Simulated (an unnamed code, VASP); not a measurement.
## WSe2 in VASP and in the unnamed code

Contents of INCAR:

```
SYSTEM = WSe2
PREC = Accurate
ENCUT = 400
EDIFF = 1E-6
ISMEAR = 0
SIGMA = 0.04
LREAL = .False.
LASPH = .True.
NELM = 120
ALGO = Normal
ISIF = 2
LWAVE = .False.
LCHARG = .False.
LDIPOL = .True.
IDIPOL = 3
DIPOL = 0.5 0.5 0.378
NBANDS = 20
GGA_COMPAT = .False.
NELMDL = -8
```

The input KPOINTS:

```
regular mesh
0
Gamma
  12 12 1
  0 0 0
```

Contents of POSCAR:

```
WSe2
1.0
    3.2604540225      0.0000000000      0.0000000000
   -1.6302270112      2.8236360114      0.0000000000
    0.0000000000      0.0000000000     24.4800000000
Se W
2 1
Direct
    0.6666666667      0.3333333333      0.3101629873
    0.6666666667      0.3333333333      0.4458650861
    0.3333333333      0.6666666667      0.3780747987
```

Input for the unnamed code:

```yaml
crystal:
  lattice:
    - [3.2604540225, 0.0, 0.0]
    - [-1.6302270112, 2.8236360114, 0.0]
    - [0.0, 0.0, 24.48]
  atoms:
    - { symbol: Se, position: [0.6666666667, 0.3333333333, 0.3101629873] }
    - { symbol: W, position: [0.3333333333, 0.6666666667, 0.3780747987] }
    - { symbol: Se, position: [0.6666666667, 0.3333333333, 0.4458650861] }
basis:
  ecutwfc: 420
kpoints:
  mp_grid: { grid: [12, 12, 1] }
hamiltonian:
  xc: lda
  pseudopotentials: { kind: paw, paw: { folder: soft_1 } }
scf:
  occupations: { method: gaussian, width: 0.04 }
  n_extra_bands: 7
  max_iter: 160
output:
  forces: true
  eigenvalues: true
  write_density: true
  write_potential: true
  elf: true
  volumetric_format: npy
efield:
  axis: 3
  dipole_correction: true
```

Alike in both runs: task single point; functional LDA; k mesh 12 × 12 × 1; occupations gaussian, width 0.04 eV; no spin polarisation.

|  | VASP | unnamed code |
| --- | --- | --- |
| version | VASP 6.6.1 | unnamed code |
| potentials or method | VASP PAW LDA potentials, release 64 (Se, W_sv), cutoff 400 eV | scalar-relativistic, plane waves, PAW |
| valence electrons in the cell | 26 | 46 |

```csv
,VASP,unnamed code,unnamed code less VASP
gap on the k mesh at the Fermi level (eV),1.69,1.69,-0.003
least direct gap on the mesh (eV),1.69,1.69,-0.003
rms of the force components (eV/Å),0.043,0.021,-0.0215
```

The unnamed code warns that its potentials were made for another functional, while VASP's fit it. LDA's correlation is that of Perdew and Zunger in VASP and of Perdew and Wang (1992) in the unnamed code. VASP's potentials hold 26 valence electrons a cell and the unnamed code's 46, so a difference there can come from the potentials and not from the codes. The unnamed code's warnings: xc potential rough in thin density.

Spin-orbit coupling is off throughout.

Run times:

- unnamed code: 8.3 s of wall time on 2 threads of an Intel Xeon Platinum 8375C (Ice Lake), started by `dft run input.yaml --threads 2 --pin off --max-ram 5120MiB --backend cpu --events-out ev --progress --plain --runs-dir out`.

Each run was timed once on a host shared with other jobs, which can slow it. A run may also have computed things that aren't shown. The unnamed code was a development build. These times show the scale of the cost.
